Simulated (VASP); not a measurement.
Mg8O9 (a cell with a defect), 17 atoms in the cell. The cell holds a defect, 17 atoms: a = 5.884 Å, b = 5.884 Å, c = 5.884 Å, α = 60.00°, β = 60.00°, γ = 60.00°. 

- Program: VASP 6.6.1
- Task: single point
- Functional: r2SCAN
- Potentials or basis: VASP PAW PBE potentials, release 64 (Mg, O)
- Cutoff: 580 eV
- k mesh: 2 × 2 × 2
- Occupations: gaussian, width 0.05 eV
- Spin: collinear spin
- Starting moments: [0.0, 0.0, 0.0, 0.0, 0.0, 0.0, 0.0, 0.0, 0.0, 0.0, 0.0, 0.0, 0.0, 0.0, 0.0, 0.0, 1.0] μB
- Dipole correction: no
- Further INCAR settings: ALGO = Normal; EDIFF = 1e-06; NBANDS = 53

Potentials or basis: VASP PAW PBE potentials, release 64 (Mg, O).

The run is started by

```sh
$ cat potpaw_PBE.64/Mg/POTCAR potpaw_PBE.64/O/POTCAR > POTCAR
$ cp INCAR.step1 INCAR
$ mpirun -np 1 vasp_std > vasp.out
$ cp INCAR.step2 INCAR
$ mpirun -np 1 vasp_std > vasp.out
```

Hardware: 1 thread of Oxide Virtual Turin-like Processor (shared host).

How long does it take, and how much memory?

It took 19 min on 1 thread of Oxide Virtual Turin-like Processor (shared host), peak memory 0.46 GiB. Counts: k points 8.
